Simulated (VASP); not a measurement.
# BaO (Fm-3m) in VASP: notebook

The runs below take BaO through single point, with r2SCAN.

Program: VASP 6.6.1. These are calculated values, not measurements. Logs are shortened: lines on timing, memory, paths and dates and some standing lists are left out, and cuts for length are marked.

## 1. The cell of the first run

Symmetry: Fm-3m, No. 225, cubic system. Conventional cell: a = 5.463 Å, b = 5.463 Å, c = 5.463 Å, α = 90.00°, β = 90.00°, γ = 90.00°. Ba (site symmetry m-3m) has 6 O at 2.73 Å within 3.6 Å. Within 3.6 Å of O (site symmetry m-3m) lie 6 Ba at 2.73 Å.

## 2. Single point, r2SCAN

Input file POSCAR:

```
BaO
1.0
    0.0000000000      2.7315430680      2.7315430680
    2.7315430680      0.0000000000      2.7315430680
    2.7315430680      2.7315430680      0.0000000000
Ba O
1 1
Direct
    0.0000000000      0.0000000000      0.0000000000
    0.5000000000      0.5000000000      0.5000000000
```

Input file INCAR.step1:

```
SYSTEM = BaO
ALGO = Normal
EDIFF = 1E-5
ENCUT = 660
GGA = PE
GGA_COMPAT = .FALSE.
ISMEAR = -1
LASPH = .TRUE.
LCHARG = .FALSE.
LREAL = .FALSE.
LWAVE = .TRUE.
NBANDS = 15
NELM = 120
PREC = Accurate
SIGMA = 0.05
```

Input file INCAR.step2:

```
SYSTEM = BaO
ALGO = Normal
EDIFF = 1E-6
ENCUT = 660
GGA_COMPAT = .FALSE.
ISIF = 2
ISMEAR = -1
ISTART = 1
LASPH = .TRUE.
LCHARG = .FALSE.
LMIXTAU = .TRUE.
LREAL = .FALSE.
LWAVE = .FALSE.
METAGGA = R2SCAN
NBANDS = 15
NELM = 120
PREC = Accurate
SIGMA = 0.05
```

Input file KPOINTS:

```
k-points
0
G
  8 8 8
  0 0 0
```

Potentials or basis: VASP PAW PBE potentials, release 64 (Ba_sv, O).

The run is started by

```bash
cat potpaw_PBE.64/Ba_sv/POTCAR potpaw_PBE.64/O/POTCAR > POTCAR
cp INCAR.step1 INCAR
mpirun -np 1 vasp_std > vasp.out
cp INCAR.step2 INCAR
mpirun -np 1 vasp_std > vasp.out
```

OUTCAR:

```text
SYSTEM = BaO
   EDIFF = 1E-6
   ENCUT = 660
   ISIF = 2
   ISMEAR = -1
   ISTART = 1
   LASPH = .TRUE.
   LREAL = .FALSE.
   METAGGA = R2SCAN
   NELM = 120
   PREC = Accurate

 ion  position               nearest neighbor table
   1  0.000  0.000  0.000-   2 2.73   2 2.73   2 2.73   2 2.73   2 2.73   2 2.73
   2  0.500  0.500  0.500-   1 2.73   1 2.73   1 2.73   1 2.73   1 2.73   1 2.73

  LATTYP: Found a face centered cubic cell.
 ALAT       =     5.4630861360

  Lattice vectors:

 A1 = (   0.0000000000,   2.7315430680,   2.7315430680)
 A2 = (   2.7315430680,   0.0000000000,   2.7315430680)
 A3 = (   2.7315430680,   2.7315430680,   0.0000000000)

Analysis of symmetry for initial positions (statically):
=====================================================================
 Subroutine PRICEL returns:
 Original cell was already a primitive cell.

 Routine SETGRP: Setting up the symmetry group for a
 face centered cubic supercell.

 Subroutine GETGRP returns: Found 48 space group operations
 (whereof 48 operations were pure point group operations)
 out of a pool of 48 trial point group operations.

The static configuration has the point symmetry O_h .

Analysis of symmetry for dynamics (positions and initial velocities):
=====================================================================
 Subroutine PRICEL returns:
 Original cell was already a primitive cell.

 Routine SETGRP: Setting up the symmetry group for a
 face centered cubic supercell.

 Subroutine GETGRP returns: Found 48 space group operations
 (whereof 48 operations were pure point group operations)
 out of a pool of 48 trial point group operations.

The dynamic configuration has the point symmetry O_h .

 Subroutine INISYM returns: Found 48 space group operations
 (whereof 48 operations are pure point group operations),
 and found     1 'primitive' translations

----------------------------------------------------------------------------------------

                                     Primitive cell

  volume of cell :      40.7619

  direct lattice vectors                    reciprocal lattice vectors
     0.000000000  2.731543068  2.731543068    -0.183046720  0.183046720  0.183046720
     2.731543068  0.000000000  2.731543068     0.183046720 -0.183046720  0.183046720
     2.731543068  2.731543068  0.000000000     0.183046720  0.183046720 -0.183046720

  length of vectors
     3.862985253  3.862985253  3.862985253     0.317046220  0.317046220  0.317046220

  position of ions in fractional coordinates (direct lattice)
     0.000000000  0.000000000  0.000000000
[... 89 lines left out ...]
   NELECT =      16.0000    total number of electrons
   NUPDOWN=      -1.0000    fix difference up-down
   EMIN   =  10.00;   EMAX   =-10.00  energy-range for DOS
   EFERMI =   0.00;   METHOD = LEGACY
   ISMEAR =    -1;   SIGMA  =   0.05  broadening in eV -4-tet -1-fermi 0-gaus
   EFERMI_NEDOS =   21; number of points for ismear=-14 and -15
   IALGO  =     38    algorithm
   IMIX   =      4    mixing-type and parameters
     AMIX     =   0.40;   BMIX     =  1.00
     AMIX_MAG =   1.60;   BMIX_MAG =  1.00
  volume/ion in A,a.u.               =      20.38       137.54
  Fermi-wavevector in a.u.,A,eV,Ry     =   1.198662  2.265143 19.548726  1.436791
  Thomas-Fermi vector in A             =   2.334545
   LORBIT       =      0    0 simple, 1 ext, 2 COOP (PROOUT), +10 PAW based schemes
   METAGGA = R2SCAN    functional components
   LHFCALC =     F    Hartree Fock is set to
   AEXX    =    0.0000 exact exchange contribution
   IVDW    =     0    specifies the selected vdW correction
   LEPSILON=     F    determine dielectric tensor
   LRPA    =     F    only Hartree local field effects (RPA)
 non-spin polarized calculation
  energy-cutoff  :      660.00
  volume of cell :       40.76
 maximum number of plane-waves:      1588
   NGX = 17   NGY = 17   NGZ = 17

 number of electron      15.9999997 magnetization

 Free energy of the ion-electron system (eV)
  ---------------------------------------------------
  ext. energy  EPLUGINS =         0.00000000
  ---------------------------------------------------
  free energy    TOTEN  =       -37.78407395 eV

  energy without entropy =      -37.78407395  energy(sigma->0) =      -37.78407395

 E-fermi :   2.9552     XC(G=0): -10.3738

 val. band max:        1.9569284414   @ k =   0.5000   0.5000   0.0000
 cond. band min:       4.1123299359   @ k =   0.5000   0.5000   0.0000
 fundamental gap:      2.1554014945
 Fermi energy:         2.9551784249

 k-point     1 :       0.0000    0.0000    0.0000
  band No.  band energies     occupation
      1     -24.7424      2.00000
      2     -14.1588      2.00000
      3      -8.7321      2.00000
      4      -8.7321      2.00000
      5      -8.7321      2.00000
      6       1.4654      2.00000
      7       1.4654      2.00000
      8       1.4654      2.00000
      9       6.2750      0.00000
     10       7.0446      0.00000
     11       7.0446      0.00000
     12       7.0446      0.00000
     13       9.5947      0.00000
     14       9.5947      0.00000
[... 401 lines left out ...]
      2     -14.7992      2.00000
      3      -9.4558      2.00000
      4      -9.4346      2.00000
      5      -8.8590      2.00000
      6       0.2382      2.00000
      7       0.9125      2.00000
      8       0.9607      2.00000
      9       7.2134      0.00000
     10       7.8683      0.00000
     11      10.4736      0.00000
     12      10.6678      0.00000
     13      12.9807      0.00000
     14      14.6806      0.00000
     15      15.3560      0.00000

 [... further k-points ...]

------------------------ aborting loop because EDIFF is reached ----------------------------------------

  FORCE on cell =-STRESS in cart. coord.  units (eV):
  Direction    XX          YY          ZZ          XY          YZ          ZX
  --------------------------------------------------------------------------------------
  -------------------------------------------------------------------------------------
  Total        1.4410532      1.4410532      1.4410532      0.0000000     -0.0000000     -0.0000000
  in kB       56.6417215     56.6417215     56.6417215      0.0000000     -0.0000000     -0.0000000
  external PRESSURE =      56.6417215 kB  Pullay stress =       0.0000000 kB

 VOLUME and BASIS-vectors are now :
 -----------------------------------------------------------------------------
  energy-cutoff  :      660.00
  volume of cell :       40.76
      direct lattice vectors                 reciprocal lattice vectors
     0.000000000  2.731543068  2.731543068    -0.183046720  0.183046720  0.183046720
     2.731543068  0.000000000  2.731543068     0.183046720 -0.183046720  0.183046720
     2.731543068  2.731543068  0.000000000     0.183046720  0.183046720 -0.183046720

 POSITION                                       TOTAL-FORCE (eV/Angst)
 -----------------------------------------------------------------------------------
      0.00000      0.00000      0.00000        -0.000000     -0.000000     -0.000000
      2.73154      2.73154      2.73154         0.000000      0.000000      0.000000
 -----------------------------------------------------------------------------------
    total drift:                                0.000000     -0.000000      0.000000

  FREE ENERGIE OF THE ION-ELECTRON SYSTEM (eV)
  ---------------------------------------------------
  free  energy   TOTEN  =       -37.7840739481 eV

  energy  without entropy=      -37.7840739481  energy(sigma->0) =      -37.78407395
```

OUTCAR.step1:

```text
SYSTEM = BaO
   EDIFF = 1E-5
   ENCUT = 660
   GGA = PE
   ISMEAR = -1
   LASPH = .TRUE.
   LREAL = .FALSE.
[... 651 lines left out ...]
      0.00000      0.00000      0.00000         0.000000      0.000000      0.000000
      2.73154      2.73154      2.73154        -0.000000     -0.000000     -0.000000
 -----------------------------------------------------------------------------------
    total drift:                                0.000000     -0.000000      0.000000

  FREE ENERGIE OF THE ION-ELECTRON SYSTEM (eV)
  ---------------------------------------------------
  free  energy   TOTEN  =       -11.7433398273 eV

  energy  without entropy=      -11.7433398269  energy(sigma->0) =      -11.74333983
```

Wall time 33 s (1 thread of Intel Xeon 6975P-C (Granite Rapids), shared host); peak memory 0.2 GiB.

What came out:

* Free energy: -37.7841 eV
* Pressure: 5.7 GPa
* Band gap on the k mesh: 2.16 eV

Caveat: the cell stands under pressure; the PAW data sets were made with another functional, which shifts forces and pressure a little; spin-orbit coupling is left out, which moves the levels of the heavy elements.

## 3. Single point, r2SCAN

This run uses another cell than the first one, of 20.80 Å³/atom.

Input file POSCAR:

```
BaO
1.0
    0.0000000000      2.7500000000      2.7500000000
    2.7500000000      0.0000000000      2.7500000000
    2.7500000000      2.7500000000      0.0000000000
Ba O
1 1
Direct
    0.0000000000      0.0000000000      0.0000000000
    0.5000000000      0.5000000000      0.5000000000
```

Input file INCAR.step1:

```
ALGO = Normal
EDIFF = 1E-5
ENCUT = 660
GGA = PE
GGA_COMPAT = False
ISMEAR = -1
LASPH = True
LCHARG = False
LREAL = False
LWAVE = True
NBANDS = 15
NELM = 120
PREC = Accurate
SIGMA = 0.05
```

Input file INCAR.step2:

```
ALGO = Normal
EDIFF = 1E-6
ENCUT = 660
GGA_COMPAT = False
ISIF = 2
ISMEAR = -1
ISTART = 1
LASPH = True
LCHARG = True
LELF = True
LMIXTAU = True
LREAL = False
LVHAR = True
LWAVE = False
METAGGA = R2SCAN
NBANDS = 15
NELM = 120
PREC = Accurate
SIGMA = 0.05
```

Input file KPOINTS:

```
k-points
0
Gamma
  8 8 8
```

Potentials or basis: VASP PAW PBE potentials, release 64 (Ba_sv, O).

The run is started by

```bash
cat potpaw_PBE.64/Ba_sv/POTCAR potpaw_PBE.64/O/POTCAR > POTCAR
cp INCAR.step1 INCAR
mpirun -np 1 vasp_std > vasp.out
cp INCAR.step2 INCAR
mpirun -np 1 vasp_std > vasp.out
```

Wall time 54 s (1 thread of Intel Xeon 6975P-C (Granite Rapids), shared host); peak memory 0.22 GiB.

The run converged. Its results:

| Property | Result |
| --- | --- |
| Free energy | -37.8089 eV |
| Pressure | 3.7 GPa |
| Band gap on the k mesh | 2.23 eV |

Levels at points of the mesh, in eV from the valence-band top:
| k point | band 6 | band 7 | band 8 | band 9 | band 10 | band 11 |
| --- | --- | --- | --- | --- | --- | --- |
| (0.00, 0.00, 0.00) | -0.43 | -0.43 | -0.43 | 4.22 | 5.11 | 5.11 |
| (0.50, 0.00, 0.00) | -2.06 | -1.60 | -1.60 | 5.34 | 7.72 | 7.72 |
| (0.50, 0.50, 0.00) | -0.21 | -0.21 | 0.00 | 2.23 | 6.66 | 9.64 |

Caveat: the cell stands under pressure; the PAW data sets were made with another functional, which shifts forces and pressure a little; spin-orbit coupling is left out, which moves the levels of the heavy elements.

## 4. Single point, r2SCAN

This run uses another cell than the first one, of 21.21 Å³/atom.

Input file POSCAR:

```
BaO
1.0
    0.0000000000      2.7682124513      2.7682124513
    2.7682124513      0.0000000000      2.7682124513
    2.7682124513      2.7682124513      0.0000000000
Ba O
1 1
Direct
    0.0000000000      0.0000000000      0.0000000000
    0.5000000000      0.5000000000      0.5000000000
```

Input file INCAR.step1:

```
PREC = Accurate
ENCUT = 660
ISMEAR = -1
SIGMA = 0.05
LREAL = F
LASPH = T
NELM = 120
NBANDS = 15
GGA = PE
ALGO = Normal
EDIFF = 1E-5
LWAVE = T
LCHARG = F
GGA_COMPAT = F
```

Input file INCAR.step2:

```
PREC = Accurate
ENCUT = 660
EDIFF = 1E-6
ISMEAR = -1
SIGMA = 0.05
LREAL = F
LASPH = T
NELM = 120
ALGO = Normal
ISIF = 2
LWAVE = F
LCHARG = F
METAGGA = R2SCAN
LMIXTAU = T
NBANDS = 15
ISTART = 1
GGA_COMPAT = F
```

Input file KPOINTS:

```
Automatic mesh
0
Gamma
  8 8 8
```

The run is started by

```bash
cat potpaw_PBE.64/Ba_sv/POTCAR potpaw_PBE.64/O/POTCAR > POTCAR
cp INCAR.step1 INCAR
mpirun -np 1 vasp_std > vasp.out
cp INCAR.step2 INCAR
mpirun -np 1 vasp_std > vasp.out
```

Wall time 54 s (1 thread of Intel Xeon 6975P-C (Granite Rapids), shared host); peak memory 0.22 GiB.

The run converged. Its results:

| Quantity | Value |
| --- | --- |
| Free energy | -37.8242 eV |
| Pressure | 1.9 GPa |
| Band gap on the k mesh | 2.30 eV |

Levels at points of the mesh, in eV from the valence-band top:
| k point | band 4 | band 5 | band 6 | band 7 | band 8 | band 9 | band 10 | band 11 | band 12 | band 13 |
| --- | --- | --- | --- | --- | --- | --- | --- | --- | --- | --- |
| (0.00, 0.00, 0.00) | -10.75 | -10.75 | -0.38 | -0.38 | -0.38 | 4.14 | 5.12 | 5.12 | 5.12 | 7.57 |
| (0.50, 0.00, 0.00) | -10.87 | -10.87 | -1.98 | -1.51 | -1.51 | 5.32 | 7.67 | 7.67 | 8.71 | 11.18 |
| (0.50, 0.50, 0.00) | -11.34 | -11.34 | -0.18 | -0.18 | 0.00 | 2.30 | 6.58 | 9.56 | 9.98 | 10.24 |

Caveat: the PAW data sets were made with another functional, which shifts forces and pressure a little; spin-orbit coupling is left out, which moves the levels of the heavy elements.

## 5. Overview

```tsv
cell	gap on the mesh (eV)	pressure (GPa)
a = 3.863 Å, angles 60.0°, 2 atoms	2.16	5.7
a = 3.889 Å, angles 60.0°, 2 atoms	2.23	3.7
a = 3.915 Å, angles 60.0°, 2 atoms	2.30	1.9
```

Alike in all rows: task single point; level r2SCAN; potentials or basis VASP PAW PBE potentials, release 64 (Ba_sv, O); no spin polarisation; k mesh 8 × 8 × 8; cutoff (eV) 660; smearing fermi-dirac 0.05 eV.

Caveats: the PAW data sets were made with another functional, which shifts forces and pressure a little; spin-orbit coupling is left out, which moves the levels of the heavy elements; the cell stands under pressure (at least some runs).

Total energies depend on the potentials used, so only differences within one code and one set of settings carry meaning.
